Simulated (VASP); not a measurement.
Input of a VASP 6.6.1 run:

Contents of INCAR:

```
SYSTEM = La16HO24
PREC     = Accurate       ! precision mode
ENCUT    = 520            ! plane-wave cutoff, eV
EDIFF    = 1E-7           ! SCF threshold, eV
ISMEAR   = -1             ! smearing method
SIGMA    = 0.01           ! smearing width, eV
LREAL    = Auto         
LASPH    = .True.         ! aspherical terms in the spheres
NELM     = 100            ! most SCF steps
ALGO     = Normal         ! electronic algorithm
ISIF     = 2              ! what is computed and relaxed
LWAVE    = .False.        ! write WAVECAR
LCHARG   = .False.        ! write CHGCAR
GGA      = PE             ! functional
NELECT   = 320.0        
NBANDS   = 186            ! bands
```

File KPOINTS:

```
Automatic mesh
0
Gamma
  1 1 1
  0.25 0.25 0.25
```

POSCAR

```
La16HO24
1.0
    7.8811453700     -0.0000000600      0.0000000000
   -3.9405726400      6.8252721300      0.0000000000
    0.0000000000      0.0000000000     12.3757188400
La O H
16 24 1
Direct
    0.3059692713      0.1584439316      0.3974240158
    0.1740616829      0.3406036581      0.1274482556
    0.3335917218      0.1721661110      0.8748319894
    0.1631491251      0.3444868278      0.6264302500
    0.3327441404      0.6714687895      0.3764412756
    0.1748921337      0.8527476556      0.1277729129
    0.3347985696      0.6724497475      0.8792657303
    0.1630210913      0.8363021579      0.6265064965
    0.8297619172      0.1687037206      0.3758441034
    0.6874072141      0.3524716912      0.1003586934
    0.8377866325      0.1717391531      0.8739931251
    0.6652738378      0.3415804849      0.6244054747
    0.8298345206      0.6716908104      0.3756525477
    0.6680667765      0.8434506647      0.1244809156
    0.8370854900      0.6759930145      0.8739079301
    0.6618213739      0.8397326623      0.6235786544
    0.3607377967      0.1866169635      0.1871409931
    0.1616947418      0.3371180980      0.3272205452
    0.0182365862      0.0171894991      0.0036597166
    0.3292768575      0.1704073445      0.6719713510
    0.1674875132      0.3427578127      0.8217971350
   -0.0091040702      0.0011431659      0.4941768102
    0.3349559678      0.6733704276      0.1777598646
    0.1618025010      0.8410755226      0.3269022112
    0.0019615042      0.5067920516     -0.0014277866
    0.3320744846      0.6721676543      0.6775710255
    0.1671013721      0.8412261401      0.8222533076
   -0.0179290067      0.4981106148      0.4976299861
    0.8377507496      0.1769731847      0.1758626768
    0.6458317133      0.3306472467      0.3191329519
    0.5024688209      0.0120617627      0.0008336691
    0.8330796957      0.1710114919      0.6770217631
    0.6676823662      0.3420622843      0.8251075984
    0.4974276532      0.0039285201      0.5002841700
    0.8377781389      0.6721462815      0.1750519730
    0.6646343688      0.8402991157      0.3218897643
    0.5017162065      0.5054596017     -0.0005056477
    0.8328070544      0.6732527341      0.6774108738
    0.6660773895      0.8412435190      0.8244559831
    0.4978573210      0.5059803527      0.4998227063
   -0.4676296006     -0.7267784595      0.2636895108
```

Potentials or basis: VASP PAW PBE potentials, release 64 (La, O, H).

The run is started by

```console
$ cat potpaw_PBE.64/La/POTCAR potpaw_PBE.64/O/POTCAR potpaw_PBE.64/H/POTCAR > POTCAR
$ mpirun -np 1 vasp_std > vasp.out
```

Question: What does it give for the largest force?

Answer: 0.169 eV/Å.

Forces on the atoms (eV/Å):
```
La  -0.107  0.046 -0.012
La   0.128 -0.060  0.013
La  -0.133  0.074 -0.012
La   0.128 -0.076  0.010
La  -0.121  0.083  0.000
La   0.132 -0.080  0.009
La  -0.119  0.060 -0.016
La   0.134 -0.080  0.030
La  -0.115  0.056  0.001
La   0.097 -0.054  0.004
La  -0.136  0.078 -0.011
La   0.139 -0.076  0.014
La  -0.106  0.072 -0.017
La   0.134 -0.079 -0.002
La  -0.135  0.079 -0.021
La   0.117 -0.061  0.015
O   -0.103  0.047  0.020
O    0.120 -0.067  0.010
O    0.008  0.001  0.006
O   -0.127  0.079 -0.007
O    0.122 -0.077  0.003
O   -0.013  0.006  0.005
O   -0.136  0.086 -0.004
O    0.108 -0.071 -0.002
O    0.003  0.000 -0.002
O   -0.119  0.069 -0.009
O    0.129 -0.077  0.004
O   -0.008  0.002 -0.011
O   -0.133  0.071 -0.015
O    0.162 -0.011  0.047
O    0.004 -0.012 -0.007
O   -0.121  0.076  0.004
O    0.129 -0.079  0.001
O   -0.012  0.007 -0.011
O   -0.117  0.069  0.012
O    0.115 -0.085 -0.003
O    0.009 -0.003  0.016
O   -0.129  0.076 -0.003
O    0.129 -0.069  0.000
O   -0.007  0.010  0.006
H   -0.048 -0.031 -0.069
```

Caveat: the cell carries a net charge on a neutralising background, which shifts energy and pressure.

Cost: the PBE single point behind this (41 atoms in its input) needed 38 min (wall time) on one MPI rank of Intel Xeon 6975P-C (Granite Rapids). The host was shared with other jobs, which can slow a run.
